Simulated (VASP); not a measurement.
# KTlCr2F6 (Fm-3m) in VASP: a series of runs, part 2 of 2

VASP 6.6.1. Earlier steps stand in the parts before.

### 4 Single point, r2SCAN

POSCAR reads:

```
KTlCr2F6
1.0
    0.0000000000      4.1112300000      4.1112300000
    4.1112300000      0.0000000000      4.1112300000
    4.1112300000      4.1112300000      0.0000000000
F K Cr Tl
6 1 2 1
Direct
    0.7650000000      0.2350000000      0.2350000000
    0.2350000000      0.7650000000      0.2350000000
    0.2350000000      0.7650000000      0.7650000000
    0.7650000000      0.2350000000      0.7650000000
    0.2350000000      0.2350000000      0.7650000000
    0.7650000000      0.7650000000      0.2350000000
    0.5000000000      0.5000000000      0.5000000000
    0.2500000000      0.2500000000      0.2500000000
    0.7500000000      0.7500000000      0.7500000000
    0.0000000000      0.0000000000      0.0000000000
```

INCAR.step1 reads:

```
ALGO = Normal ; EDIFF = 1E-4
ENCUT = 520 ; GGA = PE
ISMEAR = -1 ; LASPH = T
LCHARG = F ; LREAL = F
LWAVE = T ; NBANDS = 55
NELM = 60 ; PREC = Accurate
SIGMA = 0.0699
```

INCAR.step2 reads:

```
ALGO = Normal ; EDIFF = 1E-6
ENCUT = 520 ; ISIF = 2
ISMEAR = -1 ; ISTART = 1
LASPH = T ; LCHARG = F
LMIXTAU = T ; LREAL = F
LWAVE = F ; METAGGA = R2SCAN
NBANDS = 55 ; NELM = 60
PREC = Accurate ; SIGMA = 0.0699
```

KPOINTS reads:

```
k-points
0
Gamma
  4 4 4
```

Potentials or basis: VASP PAW PBE potentials, release 64 (F, K_sv, Cr_pv, Tl_d).

Started as:

```console
> cat potpaw_PBE.64/F/POTCAR potpaw_PBE.64/K_sv/POTCAR potpaw_PBE.64/Cr_pv/POTCAR potpaw_PBE.64/Tl_d/POTCAR > POTCAR
> cp INCAR.step1 INCAR
> mpirun -np 1 vasp_std > vasp.out
> cp INCAR.step2 INCAR
> mpirun -np 1 vasp_std > vasp.out
```

OUTCAR:

```text
EDIFF = 1E-6
   ENCUT = 520
   ISIF = 2
   ISMEAR = -1
   ISTART = 1
   LASPH = T
   LREAL = F
   METAGGA = R2SCAN
   NELM = 60
   PREC = Accurate

 ion  position               nearest neighbor table
   1  0.765  0.235  0.235-  10 1.93   7 2.18
   2  0.235  0.765  0.235-  10 1.93   7 2.18
   3  0.235  0.765  0.765-  10 1.93   7 2.18
   4  0.765  0.235  0.765-  10 1.93   7 2.18
   5  0.235  0.235  0.765-  10 1.93   7 2.18
   6  0.765  0.765  0.235-  10 1.93   7 2.18
   7  0.500  0.500  0.500-   1 2.18   2 2.18   3 2.18   4 2.18   5 2.18   6 2.18
   8  0.250  0.250  0.250-  10 3.56  10 3.56  10 3.56  10 3.56
   9  0.750  0.750  0.750-  10 3.56  10 3.56  10 3.56  10 3.56
  10  0.000  0.000  0.000-   1 1.93   2 1.93   3 1.93   4 1.93   5 1.93   6 1.93   8 3.56   9 3.56
                             9 3.56   9 3.56   9 3.56   8 3.56   8 3.56   8 3.56

  LATTYP: Found a face centered cubic cell.
 ALAT       =     8.2224600000

  Lattice vectors:

 A1 = (   0.0000000000,   4.1112300000,   4.1112300000)
 A2 = (   4.1112300000,   0.0000000000,   4.1112300000)
 A3 = (   4.1112300000,   4.1112300000,   0.0000000000)

Analysis of symmetry for initial positions (statically):
=====================================================================
 Subroutine PRICEL returns:
 Original cell was already a primitive cell.

 Routine SETGRP: Setting up the symmetry group for a
 face centered cubic supercell.

 Subroutine GETGRP returns: Found 48 space group operations
 (whereof 48 operations were pure point group operations)
 out of a pool of 48 trial point group operations.

The static configuration has the point symmetry O_h .

Analysis of symmetry for dynamics (positions and initial velocities):
=====================================================================
 Subroutine PRICEL returns:
 Original cell was already a primitive cell.

 Routine SETGRP: Setting up the symmetry group for a
 face centered cubic supercell.

 Subroutine GETGRP returns: Found 48 space group operations
 (whereof 48 operations were pure point group operations)
 out of a pool of 48 trial point group operations.

The dynamic configuration has the point symmetry O_h .

 Subroutine INISYM returns: Found 48 space group operations
 (whereof 48 operations are pure point group operations),
 and found     1 'primitive' translations

----------------------------------------------------------------------------------------

                                     Primitive cell

  volume of cell :     138.9778

  direct lattice vectors                    reciprocal lattice vectors
     0.000000000  4.111230000  4.111230000    -0.121618105  0.121618105  0.121618105
     4.111230000  0.000000000  4.111230000     0.121618105 -0.121618105  0.121618105
     4.111230000  4.111230000  0.000000000     0.121618105  0.121618105 -0.121618105

  length of vectors
     5.814157224  5.814157224  5.814157224     0.210648736  0.210648736  0.210648736

[... 53 lines left out ...]
  0.000000  0.000000  0.000000      1.000000
  0.250000  0.000000  0.000000      8.000000
  0.500000  0.000000  0.000000      4.000000
  0.250000  0.250000  0.000000      6.000000
  0.500000  0.250000  0.000000     24.000000
 -0.250000  0.250000  0.000000     12.000000
  0.500000  0.500000  0.000000      3.000000
 -0.250000  0.500000  0.250000      6.000000
   k-points           NKPTS =      8   k-points in BZ     NKDIM =      8   number of bands    NBANDS=     55
   number of dos      NEDOS =    301   number of ions     NIONS =     10
   total plane-waves  NPLWV = 110592
   dimension x,y,z NGX =    48 NGY =   48 NGZ =   48
   dimension x,y,z NGXF=    96 NGYF=   96 NGZF=   96
   ions per type =               6   1   2   1
   NGX,Y,Z   is equivalent  to a cutoff of  13.72, 13.72, 13.72 a.u.
   NGXF,Y,Z  is equivalent  to a cutoff of  27.45, 27.45, 27.45 a.u.
 SYSTEM =  unknown system
   PREC   = accura    normal or accurate (medium, high low for compatibility)
   ISTART =      1    job   : 0-new  1-cont  2-samecut
   ICHARG =      0    charge: 1-file 2-atom 10-const
   ISPIN  =      1    spin polarized calculation?
   LNONCOLLINEAR =      F non collinear calculations
   LSORBIT =      F    spin-orbit coupling
   LASPH  =      T    aspherical Exc in radial PAW
   ENCUT  =  520.0 eV  38.22 Ry    6.18 a.u.  10.81 10.81 10.81*2*pi/ulx,y,z
   NELM   =     60;   NELMIN=  2; NELMDL=  0     # of ELM steps
   EDIFF  = 0.1E-05   stopping-criterion for ELM
   LREAL  =      F    real-space projection
   EDIFFG = 0.1E-04   stopping-criterion for IOM
   NSW    =      0    number of steps for IOM
   IBRION =     -1    ionic relax: 0-MD 1-quasi-New 2-CG
   NFREE  =      0    steps in history (QN), initial steepest desc. (CG)
   ISIF   =      2    stress and relaxation
   ISYM   =      2    0-nonsym 1-usesym 2-fastsym
   POTIM  = 0.5000    time-step for ionic-motion
   TEBEG  =    0.0;   TEEND  =   0.0 temperature during run
   PSTRESS=    0.0 pullay stress
   NELECT =      88.0000    total number of electrons
   NUPDOWN=      -1.0000    fix difference up-down
   EMIN   =  10.00;   EMAX   =-10.00  energy-range for DOS
   EFERMI =   0.00;   METHOD = LEGACY
   ISMEAR =    -1;   SIGMA  =   0.07  broadening in eV -4-tet -1-fermi 0-gaus
   EFERMI_NEDOS =   21; number of points for ismear=-14 and -15
   IALGO  =     38    algorithm
   IMIX   =      4    mixing-type and parameters
     AMIX     =   0.40;   BMIX     =  1.00
     AMIX_MAG =   1.60;   BMIX_MAG =  1.00
  volume/ion in A,a.u.               =      13.90        93.79
  Fermi-wavevector in a.u.,A,eV,Ry     =   1.405791  2.656559 26.888473  1.976247
  Thomas-Fermi vector in A             =   2.528216
   LORBIT       =      0    0 simple, 1 ext, 2 COOP (PROOUT), +10 PAW based schemes
   METAGGA = R2SCAN    functional components
   LHFCALC =     F    Hartree Fock is set to
   AEXX    =    0.0000 exact exchange contribution
   IVDW    =     0    specifies the selected vdW correction
   LEPSILON=     F    determine dielectric tensor
   LRPA    =     F    only Hartree local field effects (RPA)
 non-spin polarized calculation
  energy-cutoff  :      520.00
  volume of cell :      138.98
 maximum number of plane-waves:      3759
 NGX is ok and might be reduce to    48
   NGX = 21   NGY = 21   NGZ = 21

 number of electron      87.9999997 magnetization

 Free energy of the ion-electron system (eV)
  ---------------------------------------------------
  ext. energy  EPLUGINS =         0.00000000
  ---------------------------------------------------
  free energy    TOTEN  =      -109.56266281 eV

  energy without entropy =     -109.31459467  energy(sigma->0) =     -109.43862874

 E-fermi :   4.9228     XC(G=0): -10.6813

 val. band max:        4.9156185360   @ k =   0.5000   0.0000   0.0000
 cond. band min:       4.9268244312   @ k =   0.2500   0.2500   0.0000
 fundamental gap:      0.0112058951
 Fermi energy:         4.9228197235

 k-point     1 :       0.0000    0.0000    0.0000
  band No.  band energies     occupation
      1     -39.6928      2.00000
      2     -39.6927      2.00000
      3     -39.6913      2.00000
      4     -39.6913      2.00000
      5     -39.6911      2.00000
      6     -39.6897      2.00000
[... 453 lines left out ...]
     54      10.6111      0.00000
     55      10.6113      0.00000

------------------------ aborting loop because EDIFF is reached ----------------------------------------

  FORCE on cell =-STRESS in cart. coord.  units (eV):
  Direction    XX          YY          ZZ          XY          YZ          ZX
  --------------------------------------------------------------------------------------
  -------------------------------------------------------------------------------------
  Total       30.3815646     30.3815646     30.3815646     -0.0000000     -0.0000000      0.0000000
  in kB      350.2477883    350.2477883    350.2477883     -0.0000000     -0.0000000      0.0000000
  external PRESSURE =     350.2477883 kB  Pullay stress =       0.0000000 kB

 VOLUME and BASIS-vectors are now :
 -----------------------------------------------------------------------------
  energy-cutoff  :      520.00
  volume of cell :      138.98
      direct lattice vectors                 reciprocal lattice vectors
     0.000000000  4.111230000  4.111230000    -0.121618105  0.121618105  0.121618105
     4.111230000  0.000000000  4.111230000     0.121618105 -0.121618105  0.121618105
     4.111230000  4.111230000  0.000000000     0.121618105  0.121618105 -0.121618105

 POSITION                                       TOTAL-FORCE (eV/Angst)
 -----------------------------------------------------------------------------------
      1.93228      4.11123      4.11123         3.847717     -0.000000     -0.000000
      4.11123      1.93228      4.11123         0.000000      3.847717     -0.000000
      6.29018      4.11123      4.11123        -3.847717     -0.000000     -0.000000
      4.11123      6.29018      4.11123         0.000000     -3.847717     -0.000000
      4.11123      4.11123      1.93228         0.000000     -0.000000      3.847717
      4.11123      4.11123      6.29018         0.000000     -0.000000     -3.847717
      4.11123      4.11123      4.11123        -0.000000     -0.000000     -0.000000
      2.05561      2.05561      2.05561         0.000000      0.000000     -0.000000
      6.16685      6.16685      6.16685        -0.000000     -0.000000      0.000000
      0.00000      0.00000      0.00000         0.000000     -0.000000     -0.000000
 -----------------------------------------------------------------------------------
    total drift:                               -0.000000     -0.000000     -0.000000

  FREE ENERGIE OF THE ION-ELECTRON SYSTEM (eV)
  ---------------------------------------------------
  free  energy   TOTEN  =      -109.5626628147 eV

  energy  without entropy=     -109.3145946656  energy(sigma->0) =     -109.43862874
```

Wall time 11 min (1 thread of AMD EPYC 7R43 (Zen 3), shared host); peak memory 0.35 GiB.

What came out:

```yaml
Free_energy: -109.5627 eV
Pressure: 35.0 GPa
Largest_force: 3.848 eV/Å
Band_gap_on_the_k_mesh: zero (band 44 reaches 5.03 eV, above the bottom of band 45 at 4.89 eV)
```

Forces in eV/Å, atoms in the order of the input:
```
F    3.848  0.000  0.000
F    0.000  3.848  0.000
F   -3.848  0.000  0.000
F    0.000 -3.848  0.000
F    0.000  0.000  3.848
F    0.000  0.000 -3.848
K    0.000  0.000  0.000
Cr   0.000  0.000  0.000
Cr   0.000  0.000  0.000
Tl   0.000  0.000  0.000
```

Caveat: the PAW data sets were made with another functional, which shifts forces and pressure a little; spin-orbit coupling is left out, which moves the levels of the heavy elements; the run has no spin polarisation; semilocal functionals often make such compounds metallic where correlation or magnetic order opens a gap, which also shifts bond lengths. With open d or f shells a metallic result of r2SCAN can be an artefact of self-interaction; +U or a hybrid may open a gap.
